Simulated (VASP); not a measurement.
# ZnCu in VASP: further runs

The runs below take ZnCu through single point, with PBE.

Everything below comes from runs of VASP 6.6.1. Logs are shortened: lines on timing, memory, paths and dates and some standing lists are left out, and cuts for length are marked.

## Step 1: The cell of the first run

The structure is cubic, space group Pm-3m (No. 221). The conventional cell has a = 3.092 Å, b = 3.092 Å, c = 3.092 Å, α = 90.00°, β = 90.00°, γ = 90.00°. Zn (site symmetry m-3m) has 8 Cu at 2.68 Å and 6 Zn at 3.09 Å within 3.5 Å. Cu (site symmetry m-3m) has 8 Zn at 2.68 Å and 6 Cu at 3.09 Å within 3.5 Å.

## Step 2: Single point, PBE (strain +0.050 along x and y, +0.050 along z)

INCAR

```
SYSTEM = ZnCu
  ALGO = Fast
  EDIFF = 1E-6
  ENCUT = 520
  GGA = PE
  ISIF = 2
  ISMEAR = 0
  LASPH = .TRUE.
  LCHARG = .FALSE.
  LREAL = .FALSE.
  LWAVE = .FALSE.
  NBANDS = 18
  NELM = 100
  PREC = Accurate
  SIGMA = 0.15
```

KPOINTS

```
k-points
0
G
  16 16 16
  0 0 0
```

POSCAR

```
ZnCu
1.0
    3.0922500000      0.0000000000      0.0000000000
    0.0000000000      3.0922500000      0.0000000000
    0.0000000000      0.0000000000      3.0922500000
Zn Cu
1 1
Direct
    0.5000000000      0.5000000000      0.5000000000
    0.0000000000      0.0000000000      0.0000000000
```

Potentials or basis: VASP PAW PBE potentials, release 64 (Zn, Cu).

Started as:

```
$ cat potpaw_PBE.64/Zn/POTCAR potpaw_PBE.64/Cu/POTCAR > POTCAR
$ mpirun -np 1 vasp_std > vasp.out
```

OUTCAR:

```text
SYSTEM = ZnCu
   EDIFF = 1E-6
   ENCUT = 520
   GGA = PE
   ISIF = 2
   ISMEAR = 0
   LASPH = .TRUE.
   LREAL = .FALSE.
   NELM = 100
   PREC = Accurate

 ion  position               nearest neighbor table
   1  0.500  0.500  0.500-   2 2.68   2 2.68   2 2.68   2 2.68   2 2.68   2 2.68   2 2.68   2 2.68

   2  0.000  0.000  0.000-   1 2.68   1 2.68   1 2.68   1 2.68   1 2.68   1 2.68   1 2.68   1 2.68

  LATTYP: Found a simple cubic cell.
 ALAT       =     3.0922500000

  Lattice vectors:

 A1 = (   3.0922500000,   0.0000000000,   0.0000000000)
 A2 = (   0.0000000000,   3.0922500000,   0.0000000000)
 A3 = (   0.0000000000,   0.0000000000,   3.0922500000)

Analysis of symmetry for initial positions (statically):
=====================================================================
 Subroutine PRICEL returns:
 Original cell was already a primitive cell.

 Routine SETGRP: Setting up the symmetry group for a
 simple cubic supercell.

 Subroutine GETGRP returns: Found 48 space group operations
 (whereof 48 operations were pure point group operations)
 out of a pool of 48 trial point group operations.

The static configuration has the point symmetry O_h .

Analysis of symmetry for dynamics (positions and initial velocities):
=====================================================================
 Subroutine PRICEL returns:
 Original cell was already a primitive cell.

 Routine SETGRP: Setting up the symmetry group for a
 simple cubic supercell.

 Subroutine GETGRP returns: Found 48 space group operations
 (whereof 48 operations were pure point group operations)
 out of a pool of 48 trial point group operations.

The dynamic configuration has the point symmetry O_h .

 Subroutine INISYM returns: Found 48 space group operations
 (whereof 48 operations are pure point group operations),
 and found     1 'primitive' translations

----------------------------------------------------------------------------------------

                                     Primitive cell

  volume of cell :      29.5681

  direct lattice vectors                    reciprocal lattice vectors
     3.092250000  0.000000000  0.000000000     0.323389118  0.000000000  0.000000000
     0.000000000  3.092250000  0.000000000     0.000000000  0.323389118  0.000000000
     0.000000000  0.000000000  3.092250000     0.000000000  0.000000000  0.323389118

  length of vectors
     3.092250000  3.092250000  3.092250000     0.323389118  0.323389118  0.323389118

  position of ions in fractional coordinates (direct lattice)
     0.500000000  0.500000000  0.500000000
     0.000000000  0.000000000  0.000000000

  ion indices of the primitive-cell ions
   primitive index   ion index
                 1           1
                 2           2

----------------------------------------------------------------------------------------

 KPOINTS: k-points

Automatic generation of k-mesh.
 Grid dimensions read from file:
 generate k-points for:   16   16   16

 Generating k-lattice:

  Cartesian coordinates                     Fractional coordinates (reciprocal lattice)
     0.020211820  0.000000000  0.000000000     0.062500000  0.000000000  0.000000000
     0.000000000  0.020211820  0.000000000     0.000000000  0.062500000  0.000000000
     0.000000000  0.000000000  0.020211820     0.000000000  0.000000000  0.062500000

  Length of vectors
     0.020211820  0.020211820  0.020211820

  Shift w.r.t. Gamma in fractional coordinates (k-lattice)
     0.000000000  0.000000000  0.000000000

 Subroutine IBZKPT returns following result:
 ===========================================

 Found    165 irreducible k-points:

 Following reciprocal coordinates:
            Coordinates               Weight
  0.000000  0.000000  0.000000      1.000000
  0.062500  0.000000  0.000000      6.000000
  0.125000  0.000000  0.000000      6.000000
  0.187500  0.000000  0.000000      6.000000
  0.250000  0.000000  0.000000      6.000000
  0.312500  0.000000  0.000000      6.000000
[... 16 lines left out ...]
  0.437500  0.125000  0.000000     24.000000
  0.500000  0.125000  0.000000     12.000000
 [... further k-points ...]
   k-points           NKPTS =    165   k-points in BZ     NKDIM =    165   number of bands    NBANDS=     18
   number of dos      NEDOS =    301   number of ions     NIONS =      2
   total plane-waves  NPLWV =  13824
   dimension x,y,z NGX =    24 NGY =   24 NGZ =   24
   dimension x,y,z NGXF=    48 NGYF=   48 NGZF=   48
   ions per type =               1   1
   NGX,Y,Z   is equivalent  to a cutoff of  12.90, 12.90, 12.90 a.u.
   NGXF,Y,Z  is equivalent  to a cutoff of  25.81, 25.81, 25.81 a.u.
 SYSTEM =  ZnCu
   PREC   = accura    normal or accurate (medium, high low for compatibility)
   ISTART =      0    job   : 0-new  1-cont  2-samecut
   ICHARG =      2    charge: 1-file 2-atom 10-const
   ISPIN  =      1    spin polarized calculation?
   LNONCOLLINEAR =      F non collinear calculations
   LSORBIT =      F    spin-orbit coupling
   LASPH  =      T    aspherical Exc in radial PAW
   ENCUT  =  520.0 eV  38.22 Ry    6.18 a.u.   5.75  5.75  5.75*2*pi/ulx,y,z
   NELM   =    100;   NELMIN=  2; NELMDL= -5     # of ELM steps
   EDIFF  = 0.1E-05   stopping-criterion for ELM
   LREAL  =      F    real-space projection
   EDIFFG = 0.1E-04   stopping-criterion for IOM
   NSW    =      0    number of steps for IOM
   IBRION =     -1    ionic relax: 0-MD 1-quasi-New 2-CG
   NFREE  =      0    steps in history (QN), initial steepest desc. (CG)
   ISIF   =      2    stress and relaxation
   ISYM   =      2    0-nonsym 1-usesym 2-fastsym
   POTIM  = 0.5000    time-step for ionic-motion
   TEBEG  =    0.0;   TEEND  =   0.0 temperature during run
   PSTRESS=    0.0 pullay stress
   NELECT =      23.0000    total number of electrons
   NUPDOWN=      -1.0000    fix difference up-down
   EMIN   =  10.00;   EMAX   =-10.00  energy-range for DOS
   EFERMI =   0.00;   METHOD = LEGACY
   ISMEAR =     0;   SIGMA  =   0.15  broadening in eV -4-tet -1-fermi 0-gaus
   EFERMI_NEDOS =   21; number of points for ismear=-14 and -15
   IALGO  =     68    algorithm
   IMIX   =      4    mixing-type and parameters
     AMIX     =   0.40;   BMIX     =  1.00
     AMIX_MAG =   1.60;   BMIX_MAG =  1.00
  volume/ion in A,a.u.               =      14.78        99.77
  Fermi-wavevector in a.u.,A,eV,Ry     =   1.505600  2.845171 30.842100  2.266830
  Thomas-Fermi vector in A             =   2.616427
   LORBIT       =      0    0 simple, 1 ext, 2 COOP (PROOUT), +10 PAW based schemes
   GGA     = PE    functional components
   LHFCALC =     F    Hartree Fock is set to
   AEXX    =    0.0000 exact exchange contribution
   IVDW    =     0    specifies the selected vdW correction
   LEPSILON=     F    determine dielectric tensor
   LRPA    =     F    only Hartree local field effects (RPA)
 non-spin polarized calculation
 RMM-DIIS sequential band-by-band and
 Gauss-broadening in eV      SIGMA  =   0.15
  energy-cutoff  :      520.00
  volume of cell :       29.57
 maximum number of plane-waves:       840
 NGX is ok and might be reduce to    24

 number of electron      22.9999940 magnetization

 Free energy of the ion-electron system (eV)
  ---------------------------------------------------
  ext. energy  EPLUGINS =         0.00000000
  ---------------------------------------------------
  free energy    TOTEN  =        -4.89322339 eV

  energy without entropy =       -4.88565483  energy(sigma->0) =       -4.88943911

 E-fermi :   4.2029     XC(G=0): -11.6056

 val. band max:        4.1982406137   @ k =   0.3750   0.3125   0.1250
 cond. band min:       4.2196581248   @ k =   0.3750   0.3750   0.1250
 fundamental gap:      0.0214175110
 Fermi energy:         4.2028943963

 k-point     1 :       0.0000    0.0000    0.0000
  band No.  band energies     occupation
      1      -5.0205      2.00000
      2      -3.1950      2.00000
      3      -3.1950      2.00000
      4      -2.7056      2.00000
      5      -2.7056      2.00000
      6      -2.7056      2.00000
[... 10 lines left out ...]
     17      14.6259      0.00000
     18      26.1652      0.00000

 k-point     2 :       0.0625    0.0000    0.0000
  band No.  band energies     occupation
      1      -4.9567      2.00000
      2      -3.1900      2.00000
      3      -3.1834      2.00000
      4      -2.7105      2.00000
      5      -2.7105      2.00000
      6      -2.7036      2.00000
[... 10 lines left out ...]
     17      15.3382      0.00000
     18      25.1500      0.00000

 k-point     3 :       0.1250    0.0000    0.0000
  band No.  band energies     occupation
      1      -4.7670      2.00000
      2      -3.1754      2.00000
      3      -3.1488      2.00000
      4      -2.7246      2.00000
      5      -2.7246      2.00000
      6      -2.6980      2.00000
[... 10 lines left out ...]
     17      17.0434      0.00000
     18      23.5532      0.00000

 k-point     4 :       0.1875    0.0000    0.0000
  band No.  band energies     occupation
      1      -4.4575      2.00000
      2      -3.1536      2.00000
      3      -3.0908      2.00000
      4      -2.7457      2.00000
      5      -2.7457      2.00000
      6      -2.6897      2.00000
[... 375 lines left out ...]
      4      -2.8217      2.00000
      5      -2.6935      2.00000
      6      -2.1709      2.00000
[... 10 lines left out ...]
     17      17.7812      0.00000
     18      18.7889      0.00000

 k-point    23 :       0.4375    0.1250    0.0000
  band No.  band energies     occupation
      1      -3.1175      2.00000
      2      -3.0162      2.00000
      3      -2.9343      2.00000
      4      -2.8363      2.00000
      5      -2.6904      2.00000
      6      -1.4795      2.00000
[... 10 lines left out ...]
     17      16.5985      0.00000
     18      18.2790      0.00000

 k-point    24 :       0.5000    0.1250    0.0000
  band No.  band energies     occupation
      1      -3.0951      2.00000
      2      -2.9994      2.00000
      3      -2.9474      2.00000
      4      -2.8415      2.00000
      5      -2.6893      2.00000
      6      -0.7737      2.00000
[... 10 lines left out ...]
     17      16.9981      0.00000
     18      17.7598      0.00000

 [... further k-points ...]

------------------------ aborting loop because EDIFF is reached ----------------------------------------

  FORCE on cell =-STRESS in cart. coord.  units (eV):
  Direction    XX          YY          ZZ          XY          YZ          ZX
  --------------------------------------------------------------------------------------
  -------------------------------------------------------------------------------------
  Total       -1.8764814     -1.8764814     -1.8764814      0.0000000      0.0000000      0.0000000
  in kB     -101.6789496   -101.6789496   -101.6789496      0.0000000      0.0000000      0.0000000
  external PRESSURE =    -101.6789496 kB  Pullay stress =       0.0000000 kB

 VOLUME and BASIS-vectors are now :
 -----------------------------------------------------------------------------
  energy-cutoff  :      520.00
  volume of cell :       29.57
      direct lattice vectors                 reciprocal lattice vectors
     3.092250000  0.000000000  0.000000000     0.323389118  0.000000000  0.000000000
     0.000000000  3.092250000  0.000000000     0.000000000  0.323389118  0.000000000
     0.000000000  0.000000000  3.092250000     0.000000000  0.000000000  0.323389118

 POSITION                                       TOTAL-FORCE (eV/Angst)
 -----------------------------------------------------------------------------------
      1.54612      1.54612      1.54612         0.000000      0.000000      0.000000
      0.00000      0.00000      0.00000         0.000000      0.000000      0.000000
 -----------------------------------------------------------------------------------
    total drift:                                0.000000      0.000000     -0.000000

  FREE ENERGIE OF THE ION-ELECTRON SYSTEM (eV)
  ---------------------------------------------------
  free  energy   TOTEN  =        -4.8932233864 eV

  energy  without entropy=       -4.8856548321  energy(sigma->0) =       -4.88943911
```

Wall time 2.7 min (1 thread of AMD EPYC, shared host); peak memory 0.18 GiB.

Results:

* Free energy: -4.8932 eV
* Pressure: -10.2 GPa
* Band gap on the k mesh: zero (an odd number of electrons rules out a gap without spin polarisation)

Levels at points of the mesh, in eV from the Fermi level:
| k point | band 8 | band 9 | band 10 | band 11 | band 12 | band 13 | band 14 | band 15 | band 16 | band 17 |
| --- | --- | --- | --- | --- | --- | --- | --- | --- | --- | --- |
| (0.00, 0.00, 0.00) | -3.14 | -2.45 | -2.45 | -2.45 | 5.77 | 5.77 | 5.77 | 10.13 | 10.42 | 10.42 |
| (0.50, 0.00, 0.00) | -3.18 | -2.87 | -2.87 | -2.49 | -1.85 | 10.54 | 10.54 | 11.22 | 11.22 | 12.59 |
| (0.50, 0.50, 0.00) | -2.59 | -2.59 | -2.25 | -1.42 | -1.42 | 1.20 | 1.62 | 12.47 | 14.23 | 14.38 |
| (0.50, 0.50, 0.50) | -3.66 | -2.23 | -2.23 | 2.90 | 4.07 | 4.07 | 4.07 | 4.12 | 4.12 | 4.12 |

Caveat: the cell differs from its parent crystal (strain +0.050 along x and y, +0.050 along z); the cell stands under tension.

## Step 3: Single point, PBE (strain -0.050 along x and y, -0.025 along z)

INCAR

```
  PREC = Accurate
  ENCUT = 520
  EDIFF = 1E-6
  ISMEAR = 0
  SIGMA = 0.15
  LREAL = False
  LASPH = True
  NELM = 80
  ALGO = Fast
  ISIF = 2
  LWAVE = False
  LCHARG = False
  GGA = PE
  NBANDS = 18
```

KPOINTS

```
Automatic mesh
0
Gamma
  16 16 16
```

POSCAR

```
ZnCu
1.0
    2.7977500000      0.0000000000      0.0000000000
    0.0000000000      2.7977500000      0.0000000000
    0.0000000000      0.0000000000      2.8713750000
Zn Cu
1 1
Direct
    0.5000000000      0.5000000000      0.5000000000
    0.0000000000      0.0000000000      0.0000000000
```

Potentials or basis: VASP PAW PBE potentials, release 64 (Zn, Cu).

Started as:

```
$ cat potpaw_PBE.64/Zn/POTCAR potpaw_PBE.64/Cu/POTCAR > POTCAR
$ mpirun -np 1 vasp_std > vasp.out
```

Run time: 6.7 min. Hardware: 1 thread of AMD EPYC, shared host; peak memory 0.25 GiB.

The run converged. Its results:

* Free energy: -4.7656 eV
* Pressure: 25.4 GPa
* Band gap on the k mesh: zero (an odd number of electrons rules out a gap without spin polarisation)

Stress tensor (GPa, compression positive):
```
25.45  0.00  0.00
 0.00 25.45  0.00
 0.00  0.00 25.34
```

Levels at points of the mesh, in eV from the Fermi level:
| k point | band 9 | band 10 | band 11 | band 12 | band 13 | band 14 | band 15 | band 16 |
| --- | --- | --- | --- | --- | --- | --- | --- | --- |
| (0.00, 0.00, 0.00) | -3.05 | -3.05 | -3.02 | 5.99 | 6.98 | 6.98 | 11.69 | 12.30 |
| (0.50, 0.00, 0.00) | -3.81 | -3.71 | -3.17 | -2.12 | 12.32 | 12.86 | 13.23 | 13.82 |
| (0.50, 0.50, 0.00) | -3.21 | -2.74 | -2.25 | -2.25 | 2.47 | 2.78 | 14.83 | 16.05 |
| (0.00, 0.00, 0.50) | -3.70 | -3.70 | -3.13 | -2.32 | 12.93 | 12.93 | 13.56 | 13.56 |
| (0.50, 0.00, 0.50) | -3.17 | -2.80 | -2.47 | -2.41 | 2.20 | 2.48 | 15.57 | 16.74 |
| (0.50, 0.50, 0.50) | -2.79 | -2.72 | 4.56 | 4.56 | 4.68 | 4.77 | 4.80 | 4.80 |

Caveat: the cell differs from its parent crystal (strain -0.050 along x and y, -0.025 along z); the cell stands under pressure.

## Step 4: Single point, PBE (strain -0.050 along x and y, +0.000 along z)

INCAR

```
SYSTEM = ZnCu
ALGO = Fast
EDIFF = 1E-6
ENCUT = 520
GGA = PE
ISIF = 2
ISMEAR = 0
LASPH = .TRUE.
LCHARG = .FALSE.
LREAL = .FALSE.
LWAVE = .FALSE.
NBANDS = 18
NELM = 80
PREC = Accurate
SIGMA = 0.15
```

KPOINTS

```
k-points
0
G
  16 16 16
  0 0 0
```

Edit POSCAR of step 3 so:

```diff
@@ -4,3 +4,3 @@
     0.0000000000      2.7977500000      0.0000000000
-    0.0000000000      0.0000000000      2.8713750000
+    0.0000000000      0.0000000000      2.9450000000
 Zn Cu
```

Started as:

```
$ cat potpaw_PBE.64/Zn/POTCAR potpaw_PBE.64/Cu/POTCAR > POTCAR
$ mpirun -np 1 vasp_std > vasp.out
```

It took 6.8 min on 1 thread of AMD EPYC, shared host; peak memory 0.25 GiB.

It converged, with:

| Property | Result |
| --- | --- |
| Free energy | -4.8456 eV |
| Pressure | 20.0 GPa |
| Band gap on the k mesh | zero (an odd number of electrons rules out a gap without spin polarisation) |

Stress tensor (GPa, compression positive):
```
20.15  0.00  0.00
 0.00 20.15  0.00
 0.00  0.00 19.65
```

Levels at points of the mesh, in eV from the Fermi level:
```csv
k point,band 8,band 9,band 10,band 11,band 12,band 13,band 14,band 15,band 16,band 17
"(0.00, 0.00, 0.00)",-3.92,-3.01,-3.01,-2.95,5.29,7.21,7.21,11.04,12.38,14.28
"(0.50, 0.00, 0.00)",-4.14,-3.80,-3.60,-3.12,-2.04,11.64,12.13,13.37,13.50,13.98
"(0.50, 0.50, 0.00)",-3.19,-3.19,-2.67,-2.03,-2.03,2.52,2.86,14.11,15.41,15.41
"(0.00, 0.00, 0.50)",-4.22,-3.59,-3.59,-3.04,-2.42,12.81,12.81,13.48,13.48,14.32
"(0.50, 0.00, 0.50)",-3.14,-3.10,-2.77,-2.46,-2.35,1.99,2.29,15.53,16.76,16.82
"(0.50, 0.50, 0.50)",-4.82,-2.78,-2.65,4.46,4.46,4.59,4.64,4.64,4.70,5.09
```

Caveat: the cell differs from its parent crystal (strain -0.050 along x and y, +0.000 along z); the cell stands under pressure.

## Step 5: Summary

| cell | gap on the mesh (eV) | pressure (GPa) |
| --- | --- | --- |
| a = 3.092 Å, 2 atoms | none | -10.2 |
| a = 2.798, b = 2.798, c = 2.871 Å, 2 atoms | none | 25.4 |
| a = 2.798, b = 2.798, c = 2.945 Å, 2 atoms | none | 20.0 |

Alike in all rows: task single point; level PBE; potentials or basis VASP PAW PBE potentials, release 64 (Zn, Cu); no spin polarisation; k mesh 16 × 16 × 16; cutoff (eV) 520; smearing gaussian 0.15 eV.

Caveats: the cell stands under pressure (at least some runs); the cell stands under tension (at least some runs).

Absolute energies hang on the potentials; compare differences alone.

The gap in the log of VASP goes by the Fermi energy; the results here count the filled bands.